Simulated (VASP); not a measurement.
A run of VASP 6.6.1 is set up as follows.

Contents of INCAR:

```
  ALGO = Normal
  EDIFF = 1E-7
  EDIFFG = -0.04
  ENCUT = 600
  GGA = PE
  GGA_COMPAT = False
  IBRION = 2
  ISIF = 3
  ISMEAR = 0
  LASPH = True
  LCHARG = False
  LMAXMIX = 6
  LREAL = False
  LWAVE = False
  NELM = 200
  NELMIN = 4
  NSW = 90
  PREC = Accurate
  SIGMA = 0.1
```

KPOINTS

```
k-points
0
Gamma
  6 6 6
```

File POSCAR:

```
Tb2N
1.0
   -1.8187703500      1.8187703500      4.4311417000
    1.8187703500     -1.8187703500      4.4311417000
    1.8187703500      1.8187703500     -4.4311417000
Tb N
2 1
Direct
    0.6646264200      0.6646264200      0.0000000000
    0.3353735800      0.3353735800      0.0000000000
    0.0000000000      0.0000000000      0.0000000000
```

Potentials or basis: VASP PAW PBE potentials, release 64 (Tb_3, N), 4f in core.

Run with:

```console
$ cat potpaw_PBE.64/Tb_3/POTCAR potpaw_PBE.64/N/POTCAR > POTCAR
$ mpirun -np 1 vasp_std > vasp.out
```

Task: Predict the space group after relaxing (to 0.1 Å).

Result: I4/mmm (No. 139).

Task: Predict the band gap on the k mesh.

Result: Zero (an odd number of electrons rules out a gap without spin polarisation).

Task: Predict the relaxed cell.

Result: a = 6.299 Å, b = 6.299 Å, c = 6.299 Å, α = 151.23°, β = 151.23°, γ = 41.13°.

Task: Estimate the relaxed volume.

Result: 19.26 Å³/atom.

The path:
```tsv
step	energy change (eV)	largest force (eV/Å)	pressure (GPa)	volume (Å³)
1	0.0000	1.8878	-2.85	58.63
2	-0.3695	1.4737	-0.36	55.72
3	-0.3592	2.8774	14.35	49.98
4	-0.5509	0.6225	2.52	53.63
5	-0.5817	0.2222	5.73	52.25
6	-0.7261	0.4576	7.28	51.99
7	-1.0171	2.7395	13.15	51.04
8	-1.2308	2.4833	12.91	51.45
9	-1.8687	2.1166	11.43	52.51
10	-2.4015	2.3535	10.08	53.96
11	-2.3932	2.3653	10.16	54.04
12	-2.5436	1.6411	6.31	55.31
13	-2.6777	0.1572	-1.02	58.49
14	-2.6779	0.1974	-0.83	58.38
15	-2.6778	0.2322	-0.66	58.30
16	-2.6803	0.1704	-0.43	58.12
17	-2.6823	0.0487	0.02	57.76
18	-2.6823	0.0450	0.08	57.75
19	-2.6824	0.0306	-0.01	57.77
```

Caveat: a cell axis changed by over 15 % at a fixed basis, so the end point is rough; spin-orbit coupling is left out, which moves the levels of the heavy elements; the 4f electrons are frozen in the core, so they carry no moment and show no levels; the run has no spin polarisation. With open d or f shells a metallic result of PBE can be an artefact of self-interaction; +U or a hybrid may open a gap.

Cost: the PBE cell relaxation behind this (3 atoms in its input) took 11 min of wall time on one MPI rank of Intel Xeon Platinum 8259CL (Skylake/Cascade Lake). The host was shared, so the time is rough.
